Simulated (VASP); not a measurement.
Write the native input for VASP 6.6.1 that does the following.

| Property | Result |
| --- | --- |
| Task | single point |
| Functional | r2SCAN |
| Potentials or basis | VASP PAW PBE potentials, release 64 (Si, C) |
| Cutoff | 580 eV |
| k mesh | 6 × 6 × 1 |
| Occupations | fermi-dirac, width 0.05 eV |
| Spin | no spin polarisation |
| Dipole correction | no |
| Further INCAR settings | ALGO = Normal; EDIFF = 1e-06; NBANDS = 11 |

SiC, a slab with vacuum:

```
Si C
1.0
     3.14708    0.00000    0.00000
    -1.57354    2.72545    0.00000
     0.00000    0.00000   15.00000
Si C
1 1
Cartesian
  0.0000 1.8170 7.5000
  1.5735 0.9085 7.5000
```

The input as run:

POSCAR

```
SiC
1.0
    3.1470750000      0.0000000000      0.0000000000
   -1.5735380000      2.7254470000      0.0000000000
    0.0000000000      0.0000000000     15.0000000000
Si C
1 1
Direct
    0.3333330000      0.6666670000      0.5000000000
    0.6666670000      0.3333330000      0.5000000000
```

INCAR.step1

```
ALGO = Normal
EDIFF = 1E-5
ENCUT = 580
GGA = PE
GGA_COMPAT = F
ISMEAR = -1
LASPH = T
LCHARG = F
LREAL = F
LWAVE = T
NBANDS = 11
NELM = 120
NELMDL = -8
PREC = Accurate
SIGMA = 0.05
```

INCAR.step2

```
ALGO = Normal
EDIFF = 1E-6
ENCUT = 580
GGA_COMPAT = F
ISIF = 2
ISMEAR = -1
ISTART = 1
LASPH = T
LCHARG = T
LELF = T
LMIXTAU = T
LREAL = F
LVHAR = T
LWAVE = F
METAGGA = R2SCAN
NBANDS = 11
NELM = 120
PREC = Accurate
SIGMA = 0.05
```

KPOINTS

```
k-points
0
Gamma
  6 6 1
```

Potentials or basis: VASP PAW PBE potentials, release 64 (Si, C).

Command:

```console
$ cat potpaw_PBE.64/Si/POTCAR potpaw_PBE.64/C/POTCAR > POTCAR
$ cp INCAR.step1 INCAR
$ mpirun -np 1 vasp_std > vasp.out
$ cp INCAR.step2 INCAR
$ mpirun -np 1 vasp_std > vasp.out
```

Results of the run:

```yaml
Band_gap_on_the_k_mesh: 2.67 eV, direct
```

Wall time 40 s on 1 thread of Intel(R) Xeon(R) Platinum 8488C (Sapphire Rapids), with other jobs on the host, peak memory 0.3 GiB.
